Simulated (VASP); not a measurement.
# Al (Immm) in VASP: further runs

Al is run at these levels: PBEsol; tasks: single point.

Program: VASP 6.6.1. These are calculated values, not measurements. Logs are shortened: lines on timing, memory, paths and dates and some standing lists are left out, and cuts for length are marked.

**1. The cell of the first run**

The structure is orthorhombic, space group Immm (No. 71). Conventional cell: a = 3.068 Å, b = 3.213 Å, c = 3.357 Å, α = 90.00°, β = 90.00°, γ = 90.00°. Al (site symmetry mmm) has 14 Al at 2.78 to 3.36 Å within 3.7 Å.

**2. Single point, PBEsol (strain +0.0450 x Voigt [1, -1, 0, 0, 0, 0])**

The input, INCAR:

```
PREC     = Accurate       # precision mode
ENCUT    = 520            # plane-wave cutoff, eV
EDIFF    = 1E-6           # SCF threshold, eV
ISMEAR   = 0              # smearing method
SIGMA    = 0.15           # smearing width, eV
LREAL    = F              # projectors in reciprocal space
LASPH    = T              # aspherical terms in the spheres
NELM     = 60             # most SCF steps
ALGO     = Fast           # electronic algorithm
ISIF     = 2              # what is computed and relaxed
LWAVE    = F              # write WAVECAR
LCHARG   = F              # write CHGCAR
GGA      = PS             # functional
NBANDS   = 8              # bands
```

The input, KPOINTS:

```
Automatic mesh
0
Gamma
  26 26 26
```

The input, POSCAR:

```
Al
1.0
   -1.6787287591      1.5341492487      1.6064390039
    1.6787287591     -1.5341492487      1.6064390039
    1.6787287591      1.5341492487     -1.6064390039
Al
1
Direct
    0.0000000000      0.0000000000      0.0000000000
```

Potentials or basis: VASP PAW PBE potentials, release 64 (Al).

The run is started by

```console
$ cat potpaw_PBE.64/Al/POTCAR > POTCAR
$ mpirun -np 1 vasp_std > vasp.out
```

OUTCAR:

```text
PREC = Accurate
   ENCUT = 520
   EDIFF = 1E-6
   ISMEAR = 0
   LREAL = F
   LASPH = T
   NELM = 60
   ISIF = 2
   GGA = PS

 ion  position               nearest neighbor table
   1  0.000  0.000  0.000-

  LATTYP: Found a body centered orthorhombic cell.
 ALAT       =     3.0682984974
 B/A-ratio  =     1.0471204189
 C/A-ratio  =     1.0942408377

  Lattice vectors:

 A1 = (  -1.6787287591,  -1.5341492487,  -1.6064390039)
 A2 = (  -1.6787287591,   1.5341492487,   1.6064390039)
 A3 = (   1.6787287591,   1.5341492487,  -1.6064390039)

Analysis of symmetry for initial positions (statically):
=====================================================================
 Subroutine PRICEL returns:
 Original cell was already a primitive cell.

 Routine SETGRP: Setting up the symmetry group for a
 body centered orthorhombic supercell.

 Subroutine GETGRP returns: Found  8 space group operations
 (whereof  8 operations were pure point group operations)
 out of a pool of  8 trial point group operations.

The static configuration has the point symmetry D_2h.

Analysis of symmetry for dynamics (positions and initial velocities):
=====================================================================
 Subroutine PRICEL returns:
 Original cell was already a primitive cell.

 Routine SETGRP: Setting up the symmetry group for a
 body centered orthorhombic supercell.

 Subroutine GETGRP returns: Found  8 space group operations
 (whereof  8 operations were pure point group operations)
 out of a pool of  8 trial point group operations.

The dynamic configuration has the point symmetry D_2h.

 Subroutine INISYM returns: Found  8 space group operations
 (whereof  8 operations are pure point group operations),
 and found     1 'primitive' translations

----------------------------------------------------------------------------------------

                                     Primitive cell

  volume of cell :      16.5490

  direct lattice vectors                    reciprocal lattice vectors
    -1.678728759  1.534149249  1.606439004     0.000000000  0.325913532  0.311247423
     1.678728759 -1.534149249  1.606439004     0.297844424  0.000000000  0.311247423
     1.678728759  1.534149249 -1.606439004     0.297844424  0.325913532  0.000000000

  length of vectors
     2.784311484  2.784311484  2.784311484     0.450660170  0.430797237  0.441509831

  position of ions in fractional coordinates (direct lattice)
     0.000000000  0.000000000  0.000000000

  ion indices of the primitive-cell ions
   primitive index   ion index
                 1           1

----------------------------------------------------------------------------------------

 KPOINTS: Automatic mesh

Automatic generation of k-mesh.
 Grid dimensions read from file:
 generate k-points for:   26   26   26

 Generating k-lattice:

  Cartesian coordinates                     Fractional coordinates (reciprocal lattice)
     0.000000000  0.012535136  0.011971055     0.038461538 -0.000000000  0.000000000
     0.011455555  0.000000000  0.011971055    -0.000000000  0.038461538  0.000000000
     0.011455555  0.012535136  0.000000000     0.000000000  0.000000000  0.038461538

  Length of vectors
     0.017333083  0.016569124  0.016981147

  Shift w.r.t. Gamma in fractional coordinates (k-lattice)
     0.000000000  0.000000000  0.000000000

 Subroutine IBZKPT returns following result:
 ===========================================

 Found   2471 irreducible k-points:

 Following reciprocal coordinates:
            Coordinates               Weight
  0.000000  0.000000  0.000000      1.000000
  0.038462 -0.000000  0.000000      4.000000
  0.076923 -0.000000  0.000000      4.000000
  0.115385 -0.000000  0.000000      4.000000
  0.153846  0.000000  0.000000      4.000000
  0.192308 -0.000000  0.000000      4.000000
[... 16 lines left out ...]
  0.307692  0.038462  0.000000      8.000000
  0.346154  0.038462  0.000000      8.000000
 [... further k-points ...]
   k-points           NKPTS =   2471   k-points in BZ     NKDIM =   2471   number of bands    NBANDS=      8
   number of dos      NEDOS =    301   number of ions     NIONS =      1
   total plane-waves  NPLWV =  13824
   dimension x,y,z NGX =    24 NGY =   24 NGZ =   24
   dimension x,y,z NGXF=    48 NGYF=   48 NGZF=   48
   ions per type =               1
   NGX,Y,Z   is equivalent  to a cutoff of  14.33, 14.33, 14.33 a.u.
   NGXF,Y,Z  is equivalent  to a cutoff of  28.66, 28.66, 28.66 a.u.
 SYSTEM =  unknown system
   PREC   = accura    normal or accurate (medium, high low for compatibility)
   ISTART =      0    job   : 0-new  1-cont  2-samecut
   ICHARG =      2    charge: 1-file 2-atom 10-const
   ISPIN  =      1    spin polarized calculation?
   LNONCOLLINEAR =      F non collinear calculations
   LSORBIT =      F    spin-orbit coupling
   LASPH  =      T    aspherical Exc in radial PAW
   ENCUT  =  520.0 eV  38.22 Ry    6.18 a.u.   5.18  5.18  5.18*2*pi/ulx,y,z
   NELM   =     60;   NELMIN=  2; NELMDL= -5     # of ELM steps
   EDIFF  = 0.1E-05   stopping-criterion for ELM
   LREAL  =      F    real-space projection
   EDIFFG = 0.1E-04   stopping-criterion for IOM
   NSW    =      0    number of steps for IOM
   IBRION =     -1    ionic relax: 0-MD 1-quasi-New 2-CG
   NFREE  =      0    steps in history (QN), initial steepest desc. (CG)
   ISIF   =      2    stress and relaxation
   ISYM   =      2    0-nonsym 1-usesym 2-fastsym
   POTIM  = 0.5000    time-step for ionic-motion
   TEBEG  =    0.0;   TEEND  =   0.0 temperature during run
   PSTRESS=    0.0 pullay stress
   NELECT =       3.0000    total number of electrons
   NUPDOWN=      -1.0000    fix difference up-down
   EMIN   =  10.00;   EMAX   =-10.00  energy-range for DOS
   EFERMI =   0.00;   METHOD = LEGACY
   ISMEAR =     0;   SIGMA  =   0.15  broadening in eV -4-tet -1-fermi 0-gaus
   EFERMI_NEDOS =   21; number of points for ismear=-14 and -15
   IALGO  =     68    algorithm
   IMIX   =      4    mixing-type and parameters
     AMIX     =   0.40;   BMIX     =  1.00
     AMIX_MAG =   1.60;   BMIX_MAG =  1.00
  volume/ion in A,a.u.               =      16.55       111.68
  Fermi-wavevector in a.u.,A,eV,Ry     =   0.926526  1.750881 11.679937  0.858451
  Thomas-Fermi vector in A             =   2.052498
   LORBIT       =      0    0 simple, 1 ext, 2 COOP (PROOUT), +10 PAW based schemes
   GGA     = PS    functional components
   LHFCALC =     F    Hartree Fock is set to
   AEXX    =    0.0000 exact exchange contribution
   IVDW    =     0    specifies the selected vdW correction
   LEPSILON=     F    determine dielectric tensor
   LRPA    =     F    only Hartree local field effects (RPA)
 non-spin polarized calculation
 RMM-DIIS sequential band-by-band and
 Gauss-broadening in eV      SIGMA  =   0.15
  energy-cutoff  :      520.00
  volume of cell :       16.55
 maximum number of plane-waves:       456
 NGX is ok and might be reduce to    24

 number of electron       3.0000000 magnetization

 Free energy of the ion-electron system (eV)
  ---------------------------------------------------
  ext. energy  EPLUGINS =         0.00000000
  ---------------------------------------------------
  free energy    TOTEN  =        -4.00379202 eV

  energy without entropy =       -3.99921646  energy(sigma->0) =       -4.00150424

 E-fermi :   7.9152     XC(G=0): -10.2492

 val. band max:        7.9097438775   @ k =   0.4615  -0.2308   0.1154
 cond. band min:       7.9156244973   @ k =   0.5000  -0.2308   0.0385
 fundamental gap:      0.0058806198
 Fermi energy:         7.9151909187

 k-point     1 :       0.0000    0.0000    0.0000
  band No.  band energies     occupation
      1      -3.1870      2.00000
      2      20.1514      0.00000
      3      21.2909      0.00000
      4      22.0485      0.00000
      5      22.1822      0.00000
      6      22.2463      0.00000
      7      23.0232      0.00000
      8      23.0960      0.00000

 k-point     2 :       0.0385   -0.0000    0.0000
  band No.  band energies     occupation
      1      -3.1426      2.00000
      2      19.8444      0.00000
      3      20.9332      0.00000
      4      21.4801      0.00000
      5      21.9118      0.00000
      6      22.5593      0.00000
      7      22.9859      0.00000
      8      23.6706      0.00000

 k-point     3 :       0.0769   -0.0000    0.0000
  band No.  band energies     occupation
      1      -3.0092      2.00000
      2      19.2192      0.00000
      3      20.2058      0.00000
      4      20.3044      0.00000
      5      21.1557      0.00000
      6      22.8675      0.00000
      7      23.4814      0.00000
      8      24.1442      0.00000

 k-point     4 :       0.1154   -0.0000    0.0000
  band No.  band energies     occupation
      1      -2.7872      2.00000
      2      18.5490      0.00000
      3      18.6373      0.00000
      4      19.5915      0.00000
      5      20.4466      0.00000
      6      22.3328      0.00000
      7      24.5504      0.00000
      8      24.5924      0.00000

 k-point     5 :       0.1538    0.0000    0.0000
  band No.  band energies     occupation
      1      -2.4770      2.00000
      2      16.9837      0.00000
      3      17.9135      0.00000
      4      18.8733      0.00000
      5      19.7851      0.00000
      6      21.7490      0.00000
      7      25.0480      0.00000
      8      25.4015      0.00000
[... 177 lines left out ...]
 k-point    22 :       0.2692    0.0385    0.0000
  band No.  band energies     occupation
      1      -0.6914      2.00000
      2      11.4486      0.00000
      3      15.4153      0.00000
      4      16.9141      0.00000
      5      18.2259      0.00000
      6      20.4779      0.00000
      7      26.7555      0.00000
      8      27.4532      0.00000

 k-point    23 :       0.3077    0.0385    0.0000
  band No.  band energies     occupation
      1       0.0041      2.00000
      2       9.9780      0.00000
      3      15.0710      0.00000
      4      16.4891      0.00000
      5      17.8640      0.00000
      6      20.0867      0.00000
      7      27.4391      0.00000
      8      28.0303      0.00000

 k-point    24 :       0.3462    0.0385    0.0000
  band No.  band energies     occupation
      1       0.7823      2.00000
      2       8.5767      0.00000
      3      14.8028      0.00000
      4      16.1389      0.00000
      5      17.5774      0.00000
      6      19.7603      0.00000
      7      28.1033      0.00000
      8      28.6936      0.00000

 [... further k-points ...]

------------------------ aborting loop because EDIFF is reached ----------------------------------------

  FORCE on cell =-STRESS in cart. coord.  units (eV):
  Direction    XX          YY          ZZ          XY          YZ          ZX
  --------------------------------------------------------------------------------------
  -------------------------------------------------------------------------------------
  Total        0.1855728     -0.1423995     -0.0157980      0.0000000     -0.0000000      0.0000000
  in kB       17.9660487    -13.7862686     -1.5294637      0.0000000     -0.0000000      0.0000000
  external PRESSURE =       0.8834388 kB  Pullay stress =       0.0000000 kB

 VOLUME and BASIS-vectors are now :
 -----------------------------------------------------------------------------
  energy-cutoff  :      520.00
  volume of cell :       16.55
      direct lattice vectors                 reciprocal lattice vectors
    -1.678728759  1.534149249  1.606439004     0.000000000  0.325913532  0.311247423
     1.678728759 -1.534149249  1.606439004     0.297844424  0.000000000  0.311247423
     1.678728759  1.534149249 -1.606439004     0.297844424  0.325913532  0.000000000

 POSITION                                       TOTAL-FORCE (eV/Angst)
 -----------------------------------------------------------------------------------
      0.00000      0.00000      0.00000         0.000000      0.000000      0.000000
 -----------------------------------------------------------------------------------
    total drift:                                0.000000      0.000000     -0.000000

  FREE ENERGIE OF THE ION-ELECTRON SYSTEM (eV)
  ---------------------------------------------------
  free  energy   TOTEN  =        -4.0037920184 eV

  energy  without entropy=       -3.9992164586  energy(sigma->0) =       -4.00150424
```

Run time: 4.1 min. Hardware: 1 thread of AMD EPYC 9755, shared host; peak memory 0.34 GiB.

Results:

| Property | Result |
| --- | --- |
| Free energy | -4.0038 eV |
| Pressure | 0.1 GPa |
| Band gap on the k mesh | zero (an odd number of electrons rules out a gap without spin polarisation) |

Stress tensor (GPa, compression positive):
```
 1.80  0.00  0.00
 0.00 -1.38  0.00
 0.00  0.00 -0.15
```

Caveat: the cell differs from its parent crystal (strain +0.0450 x Voigt [1, -1, 0, 0, 0, 0]); the PAW data sets were made with another functional, which shifts forces and pressure a little.

**3. Single point, PBEsol (strain +0.0525 x Voigt [1, -1, 0, 0, 0, 0])**

The input, INCAR:

```
SYSTEM = Al
PREC = Accurate
ENCUT = 520
EDIFF = 1E-6
ISMEAR = 0
SIGMA = 0.15
LREAL = .False.
LASPH = .True.
NELM = 80
ALGO = Fast
ISIF = 2
LWAVE = .False.
LCHARG = .False.
GGA = PS
NBANDS = 8
```

The input, KPOINTS:

```
regular mesh
0
Gamma
  26 26 26
  0 0 0
```

The input, POSCAR:

```
Al
1.0
   -1.6907770516      1.5221009562      1.6064390039
    1.6907770516     -1.5221009562      1.6064390039
    1.6907770516      1.5221009562     -1.6064390039
Al
1
Direct
    0.0000000000      0.0000000000      0.0000000000
```

Potentials or basis: VASP PAW PBE potentials, release 64 (Al).

The run is started by

```console
$ cat potpaw_PBE.64/Al/POTCAR > POTCAR
$ mpirun -np 1 vasp_std > vasp.out
```

Wall time 4.3 min (1 thread of AMD EPYC 9755, shared host); peak memory 0.34 GiB.

It converged, with:

```yaml
Free_energy: -4.0064 eV
Pressure: 0.1 GPa
Band_gap_on_the_k_mesh: zero (an odd number of electrons rules out a gap without spin polarisation)
```

Stress tensor (GPa, compression positive):
```
 2.03  0.00  0.00
 0.00 -1.44  0.00
 0.00  0.00 -0.23
```

Levels at points of the mesh, in eV from the Fermi level:
```csv
k point,band 1,band 2,band 3,band 4,band 5
"(0.00, 0.00, 0.00)",-11.11,12.09,13.43,14.05,14.16
"(0.50, 0.00, 0.00)",-4.03,-3.35,7.27,7.27,8.77
"(0.00, 0.50, 0.00)",-4.55,-4.33,9.26,9.47,11.30
"(0.50, 0.50, 0.00)",-4.28,-3.79,8.18,8.26,9.93
"(0.50, 0.50, 0.50)",0.52,1.85,2.19,3.22,3.43
```

Caveat: the cell differs from its parent crystal (strain +0.0525 x Voigt [1, -1, 0, 0, 0, 0]); the PAW data sets were made with another functional, which shifts forces and pressure a little.

**4. Single point, PBEsol (strain +0.0375 x Voigt [1, -1, 0, 0, 0, 0])**

The input, INCAR:

```
PREC = Accurate ; ENCUT = 520
EDIFF = 1E-6 ; ISMEAR = 0
SIGMA = 0.15 ; LREAL = False
LASPH = True ; NELM = 60
ALGO = Fast ; ISIF = 2
LWAVE = False ; LCHARG = False
GGA = PS ; NBANDS = 8
```

The input, KPOINTS:

```
regular mesh
0
Gamma
  26 26 26
```

The input, POSCAR:

```
Al
1.0
   -1.6666804665      1.5461975413      1.6064390039
    1.6666804665     -1.5461975413      1.6064390039
    1.6666804665      1.5461975413     -1.6064390039
Al
1
Direct
    0.0000000000      0.0000000000      0.0000000000
```

The run is started by

```console
$ cat potpaw_PBE.64/Al/POTCAR > POTCAR
$ mpirun -np 1 vasp_std > vasp.out
```

Wall time 4 min (1 thread of AMD EPYC 9755, shared host); peak memory 0.33 GiB.

The run converged. Its results:

- Free energy: -4.0015 eV
- Pressure: 0.1 GPa
- Band gap on the k mesh: zero (an odd number of electrons rules out a gap without spin polarisation)

Stress tensor (GPa, compression positive):
```
 1.51  0.00  0.00
 0.00 -1.19  0.00
 0.00  0.00 -0.11
```

Levels at points of the mesh, in eV from the Fermi level:
```
           k point  band 1  band 2  band 3  band 4  band 5  band 6
(0.00, 0.00, 0.00)  -11.10   12.39   13.33   14.14   14.22   14.37
(0.50, 0.00, 0.00)   -4.11   -3.49    7.49    7.53    9.08   10.99
(0.00, 0.50, 0.00)   -4.47   -4.19    8.91    9.10   10.89   11.79
(0.50, 0.50, 0.00)   -4.29   -3.82    8.15    8.26    9.94   11.40
(0.50, 0.50, 0.50)    0.88    1.86    2.47    2.96    3.19    5.91
```

Caveat: the cell differs from its parent crystal (strain +0.0375 x Voigt [1, -1, 0, 0, 0, 0]); the PAW data sets were made with another functional, which shifts forces and pressure a little.

**5. Summary**

```csv
cell,gap on the mesh (eV),pressure (GPa)
"a = 2.784 Å, angles 105.8, 113.1, 109.5°, 1 atom",none,0.1
"a = 2.785 Å, angles 105.2, 113.7, 109.5°, 1 atom",none,0.1
"a = 2.784 Å, angles 106.4, 112.5, 109.5°, 1 atom",none,0.1
```

Alike in all rows: task single point; level PBEsol; potentials or basis VASP PAW PBE potentials, release 64 (Al); no spin polarisation; k mesh 26 × 26 × 26; cutoff (eV) 520; smearing gaussian 0.15 eV.

Caveats: the PAW data sets were made with another functional, which shifts forces and pressure a little.

Total energies depend on the potentials used, so only differences within one code and one set of settings carry meaning.
